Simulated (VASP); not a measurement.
# N (P6_3/mmc) in VASP: notebook, part 2 of 2

VASP 6.6.1. The steps go on from the part before.

### Step 3. Single point, LDA (strain -0.080 along x and y, -0.040 along z)

INCAR reads:

```
ALGO = Normal ; EDIFF = 1E-6
ENCUT = 520 ; GGA = CA
ISIF = 2 ; ISMEAR = 0
LASPH = T ; LCHARG = F
LREAL = F ; LWAVE = F
NBANDS = 12 ; NELM = 60
PREC = Accurate ; SIGMA = 0.15
```

KPOINTS reads:

```
k-points
0
Gamma
  15 15 8
```

POSCAR reads:

```
N
1.0
    3.3386815177      0.0000000000      0.0000000000
   -1.6693407588      2.8913830094      0.0000000000
    0.0000000000      0.0000000000      5.6544000000
N
2
Direct
    0.3333333333      0.6666666667      0.2500000000
    0.6666666667      0.3333333333      0.7500000000
```

Potentials or basis: VASP PAW LDA potentials, release 64 (N).

Run with:

```bash
cat potpaw_LDA.64/N/POTCAR > POTCAR
mpirun -np 1 vasp_std > vasp.out
```

OUTCAR:

```text
EDIFF = 1E-6
   ENCUT = 520
   GGA = CA
   ISIF = 2
   ISMEAR = 0
   LASPH = T
   LREAL = F
   NELM = 60
   PREC = Accurate

 ion  position               nearest neighbor table
   1  0.333  0.667  0.250-
   2  0.667  0.333  0.750-

  LATTYP: Found a hexagonal cell.
 ALAT       =     3.3386815177
 C/A-ratio  =     1.6936026902

  Lattice vectors:

 A1 = (   3.3386815177,   0.0000000000,   0.0000000000)
 A2 = (  -1.6693407588,   2.8913830094,   0.0000000000)
 A3 = (   0.0000000000,   0.0000000000,   5.6544000000)

Analysis of symmetry for initial positions (statically):
=====================================================================
 Subroutine PRICEL returns:
 Original cell was already a primitive cell.

 Routine SETGRP: Setting up the symmetry group for a
 hexagonal supercell.

 Subroutine GETGRP returns: Found 24 space group operations
 (whereof 12 operations were pure point group operations)
 out of a pool of 24 trial point group operations.

The static configuration has the point symmetry D_3d.
 The point group associated with its full space group is D_6h.

[... 172 lines left out ...]
      2     -15.9327      2.00000
      3      -5.8900      2.00000
      4      -4.0241      0.00000
      5      -4.0241      0.00000
      6      -3.9539      0.00000
      7      -3.8680      0.00000
      8      -3.8680      0.00000
      9       2.9998      0.00000
     10       6.9476      0.00000
     11       7.3577      0.00000
     12      14.0105      0.00000
[... 331 lines left out ...]
 k-point    24 :       0.4000    0.2000    0.0000
  band No.  band energies     occupation
      1     -15.7936      2.00000
      2     -15.6888      2.00000
      3      -5.5644      2.00000
      4      -5.2046      2.00000
      5      -4.8071      1.99150
      6      -4.7461      1.96023
      7      -4.4597      0.51932
      8      -4.3913      0.19734
      9       7.1487      0.00000
     10       7.5658      0.00000
     11       7.7348      0.00000
     12       8.8179      0.00000

 [... further k-points ...]

------------------------ aborting loop because EDIFF is reached ----------------------------------------

  FORCE on cell =-STRESS in cart. coord.  units (eV):
  Direction    XX          YY          ZZ          XY          YZ          ZX
  --------------------------------------------------------------------------------------
  -------------------------------------------------------------------------------------
  Total       -4.6661583     -4.6661583     -4.0729232     -0.0000000     -0.0000000      0.0000000
  in kB     -136.9628893   -136.9628893   -119.5500203     -0.0000000     -0.0000000      0.0000000
  external PRESSURE =    -131.1585996 kB  Pullay stress =       0.0000000 kB

 VOLUME and BASIS-vectors are now :
 -----------------------------------------------------------------------------
  energy-cutoff  :      520.00
  volume of cell :       54.58
      direct lattice vectors                 reciprocal lattice vectors
     3.338681518  0.000000000  0.000000000     0.299519434  0.172927626  0.000000000
    -1.669340759  2.891383009  0.000000000     0.000000000  0.345855252  0.000000000
     0.000000000  0.000000000  5.654400000     0.000000000  0.000000000  0.176853424

 POSITION                                       TOTAL-FORCE (eV/Angst)
 -----------------------------------------------------------------------------------
     -0.00000      1.92759      1.41360         0.000000     -0.000000      0.000000
      1.66934      0.96379      4.24080        -0.000000      0.000000      0.000000
 -----------------------------------------------------------------------------------
    total drift:                               -0.000000      0.000000      0.000000

  FREE ENERGIE OF THE ION-ELECTRON SYSTEM (eV)
  ---------------------------------------------------
  free  energy   TOTEN  =        -3.0176703043 eV

  energy  without entropy=       -2.9433560748  energy(sigma->0) =       -2.98051319
```

OSZICAR:

```text
N       E                     dE             d eps       ncg     rms          rms(c)
DAV:   1     0.355185484828E+02    0.35519E+02   -0.43374E+03  3240   0.671E+02
DAV:   2    -0.142844444680E+01   -0.36947E+02   -0.36005E+02  5012   0.126E+02
DAV:   3    -0.312256354493E+01   -0.16941E+01   -0.16510E+01  4044   0.271E+01
DAV:   4    -0.313549531969E+01   -0.12932E-01   -0.12909E-01  3432   0.275E+00
DAV:   5    -0.313559013833E+01   -0.94819E-04   -0.94815E-04  3896   0.227E-01    0.176E+00
DAV:   6    -0.302462322021E+01    0.11097E+00   -0.16141E-01  3508   0.274E+00    0.476E-01
DAV:   7    -0.301712017418E+01    0.75030E-02   -0.22507E-02  3428   0.105E+00    0.229E-01
DAV:   8    -0.301767005222E+01   -0.54988E-03   -0.41050E-04  3712   0.171E-01    0.425E-02
DAV:   9    -0.301766701206E+01    0.30402E-05   -0.42371E-06  3660   0.192E-02    0.158E-02
DAV:  10    -0.301767020548E+01   -0.31934E-05   -0.11649E-06  2948   0.690E-03    0.221E-03
DAV:  11    -0.301767030431E+01   -0.98836E-07   -0.92472E-08  2068   0.213E-03
   1 F= -.30176703E+01 E0= -.29805132E+01  d E =-.743142E-01
```

It took 32 s on 1 thread of Intel Xeon Platinum 8488C (Sapphire Rapids), shared host; peak memory 0.19 GiB.

Results:

```
Free energy            : -3.0177 eV
Pressure               : -13.1 GPa
Band gap on the k mesh : zero (bands 5 and 6 overlap by 1.13 eV)
```

Stress tensor (GPa, compression positive):
```
-13.70   0.00   0.00
  0.00 -13.70   0.00
  0.00   0.00 -11.96
```

Levels at points of the mesh, in eV from the Fermi level:
```
           k point  band 3  band 4  band 5  band 6  band 7  band 8
(0.00, 0.00, 0.00)   -1.36    0.50    0.50    0.57    0.66    0.66
(0.00, 0.00, 0.50)   -0.47   -0.47    0.58    0.58    0.58    0.58
```

Caveat: the cell differs from its parent crystal (strain -0.080 along x and y, -0.040 along z); the cell stands under tension; the nearest neighbours stand farther apart than a usual bond.

### Step 4. Single point, LDA (strain -0.080 along x and y, +0.000 along z)

INCAR reads:

```
PREC     = Accurate       # precision mode
ENCUT    = 520            # plane-wave cutoff, eV
EDIFF    = 1E-7           # SCF threshold, eV
ISMEAR   = 0              # smearing method
SIGMA    = 0.15           # smearing width, eV
LREAL    = F              # projectors in reciprocal space
LASPH    = T              # aspherical terms in the spheres
NELM     = 100            # most SCF steps
ALGO     = Normal         # electronic algorithm
ISIF     = 2              # what is computed and relaxed
LWAVE    = F              # write WAVECAR
LCHARG   = F              # write CHGCAR
NBANDS   = 12             # bands
```

KPOINTS reads:

```
regular mesh
0
Gamma
  15 15 8
```

Edit POSCAR of step 3 so:

```diff
@@ -4,3 +4,3 @@
    -1.6693407588      2.8913830094      0.0000000000
-    0.0000000000      0.0000000000      5.6544000000
+    0.0000000000      0.0000000000      5.8900000000
 N
```

Run with:

```bash
cat potpaw_LDA.64/N/POTCAR > POTCAR
mpirun -np 1 vasp_std > vasp.out
```

Run time: 37 s. Hardware: 1 thread of Intel Xeon Platinum 8488C (Sapphire Rapids), shared host; peak memory 0.19 GiB.

Results (log left out):

* Free energy: -2.8631 eV
* Pressure: -12.1 GPa
* Band gap on the k mesh: zero (bands 5 and 6 overlap by 1.13 eV)

Stress tensor (GPa, compression positive):
```
-13.19   0.00   0.00
  0.00 -13.19   0.00
  0.00   0.00 -10.04
```

Levels at points of the mesh, in eV from the Fermi level:
```tsv
k point	band 1	band 2	band 3	band 4	band 5	band 6	band 7	band 8	band 9	band 10
(0.00, 0.00, 0.00)	-11.88	-11.45	-1.26	0.47	0.53	0.53	0.65	0.65	7.36	11.33
(0.00, 0.00, 0.50)	-11.67	-11.67	-0.46	-0.46	0.59	0.59	0.59	0.59	8.77	8.77
```

Caveat: the cell differs from its parent crystal (strain -0.080 along x and y, +0.000 along z); the cell stands under tension; the nearest neighbours stand farther apart than a usual bond.

### Step 5. The runs side by side

| cell | gap on the mesh (eV) | pressure (GPa) |
| --- | --- | --- |
| a = 3.339, b = 3.339, c = 5.419 Å, angles 90.0, 90.0, 120.0°, 2 atoms | none | -14.2 |
| a = 3.339, b = 3.339, c = 5.654 Å, angles 90.0, 90.0, 120.0°, 2 atoms | none | -13.1 |
| a = 3.339, b = 3.339, c = 5.890 Å, angles 90.0, 90.0, 120.0°, 2 atoms | none | -12.1 |

Alike in all rows: task single point; level LDA; potentials or basis VASP PAW LDA potentials, release 64 (N); no spin polarisation; k mesh 15 × 15 × 8; cutoff (eV) 520; smearing gaussian 0.15 eV.

Caveats: the cell stands under tension; the nearest neighbours stand farther apart than a usual bond.

Total energies depend on the potentials used, so only differences within one code and one set of settings carry meaning.
